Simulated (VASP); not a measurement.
Runs of VASP 6.6.1 on CsH. It takes space group P6_3/mmc (No. 194, hexagonal). The conventional cell has a = 4.368 Å, b = 4.368 Å, c = 7.849 Å, α = 90.00°, β = 90.00°, γ = 120.00°. Within 4.2 Å of Cs (site symmetry -3m) lie 6 H at 3.20 Å and 2 Cs at 3.92 Å. H (site symmetry -6m2) has 6 Cs at 3.20 Å within 4.2 Å. 

```csv
level,potentials or basis,k mesh,cutoff (eV),gap on the mesh (eV),pressure (GPa)
r2SCAN,"VASP PAW PBE potentials, release 64 (Cs_sv, H)",3 × 3 × 2,550,(a),0.0
PBEsol,"VASP PAW PBE potentials, release 64 (Cs_sv, H)",3 × 3 × 2,500,2.56,-0.6
r2SCAN,"VASP PAW PBE potentials, release 64 (Cs_sv, H)",6 × 6 × 2,550,2.59,0.0
LDA,"VASP PAW LDA potentials, release 64 (Cs_sv, H)",3 × 3 × 2,500,2.35,-1.4
PBE,"VASP PAW PBE potentials, release 64 (Cs_sv, H)",6 × 6 × 2,500,(b),0.3
```

Alike in all rows: task single point; no spin polarisation; cell as given; smearing gaussian 0.01 eV.

**Question.** Estimate the missing entries.

**Answer.** (a) 3.20; (b) 2.27.

Caveats: some runs use coarse meshes; spin-orbit coupling is left out, which moves the levels of the heavy elements; the PAW data sets were made with another functional, which shifts forces and pressure a little (at least some runs).

A k mesh can miss the band edges, and the runs leave out spin-orbit coupling on Cs.

Wall times with 4 atoms in the input: PBE single point, 15 s; LDA single point, 16 s; PBEsol single point, 34 s; r2SCAN single point (2 runs), 2.1 to 2.6 min each. They ran on one MPI rank of Intel Xeon (Emerald Rapids) or Intel Xeon 8481C. Launch command: `mpirun -np 1 vasp_std > vasp.out`. The times give a sense of scale, and aren't a controlled comparison. The hosts were shared, so the times are rough.
